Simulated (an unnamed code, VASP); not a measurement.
One calculation of Si3F, two programs

INCAR

```
SYSTEM = Si3F
PREC = Accurate ; ENCUT = 600
EDIFF = 1E-6 ; ISMEAR = 0
SIGMA = 0.1 ; LREAL = .FALSE.
LASPH = .TRUE. ; NELM = 60
ALGO = Normal ; ISIF = 3
LWAVE = .FALSE. ; LCHARG = .FALSE.
GGA = PE ; IBRION = 2
NSW = 100 ; EDIFFG = -0.01
```

Contents of KPOINTS:

```
regular mesh
0
G
  14 14 14
  0 0 0
```

POSCAR

```
Si3F
1.0
    0.0000000000      2.9984328778      2.9984328778
    2.9984328778      0.0000000000      2.9984328778
    2.9984328778      2.9984328778      0.0000000000
Si F
3 1
Direct
    0.5000000000      0.5000000000      0.5000000000
    0.7500000000      0.7500000000      0.7500000000
    0.2500000000      0.2500000000      0.2500000000
    0.0000000000      0.0000000000      0.0000000000
```

Input for the unnamed code:

```yaml
crystal:
  lattice:
    - [0.0, 2.9984328778, 2.9984328778]
    - [2.9984328778, 0.0, 2.9984328778]
    - [2.9984328778, 2.9984328778, 0.0]
  atoms:
    - { symbol: Si, position: [0.5, 0.5, 0.5] }
    - { symbol: Si, position: [0.75, 0.75, 0.75] }
    - { symbol: Si, position: [0.25, 0.25, 0.25] }
    - { symbol: F, position: [0.0, 0.0, 0.0] }
basis:
  ecutwfc: 420
kpoints:
  mp_grid: { grid: [14, 14, 14] }
hamiltonian:
  xc: pbe
scf:
  occupations: { method: gaussian, width: 0.1 }
output:
  forces: true
  stress: true
  eigenvalues: true
relax:
  adjacent_minimum: "off"
  f_tol: 0.01
  max_steps: 80
  cell: { stress_tol: 0.05 }
```

Change from the starting cell: species swapped into the LaH3 type (Fm-3m, No. 225).

Alike in both runs: task relaxation of cell and atoms; functional PBE; k mesh 14 × 14 × 14; occupations gaussian, width 0.1 eV; no spin polarisation.

|  | VASP | unnamed code |
| --- | --- | --- |
| version | VASP 6.6.1 | unnamed code |
| potentials or method | VASP PAW PBE potentials, release 64 (Si, F) | scalar-relativistic, plane waves, PAW |
| plane-wave cutoff (eV) | 600 | 420 |
| valence electrons in the cell | 19 | 19 |

```tsv
	VASP	unnamed code	unnamed code less VASP
gap on the k mesh at the Fermi level, each at its own relaxed structure (eV)	none	none	-
relaxed volume (Å³/atom)	13.38	13.41	+0.025
relaxed length of the cell vector where the two differ most in proportion (Å)	4.231	4.233	+0.0026
```

A gap of «none» marks a metal or a gap that the smearing closes.

How long it took:

|  | unnamed code | VASP |
| --- | --- | --- |
| wall time | 18 s | not given |
| run on | 1 thread | 1 core |
| processor | Arm Neoverse V1 | Intel Xeon 6975P-C (Granite Rapids) |
| launch command | `dft run input.yaml --threads 1 --pin off --max-ram 2560MiB --backend cpu --events-out ev --progress --plain --runs-dir out` | `mpirun -np 1 vasp_std > vasp.out` |

Each time is that of a single run on a host shared with other jobs, which can slow it. The unnamed code's time covers its whole relaxation, of 4 steps. The unnamed code was a development build.
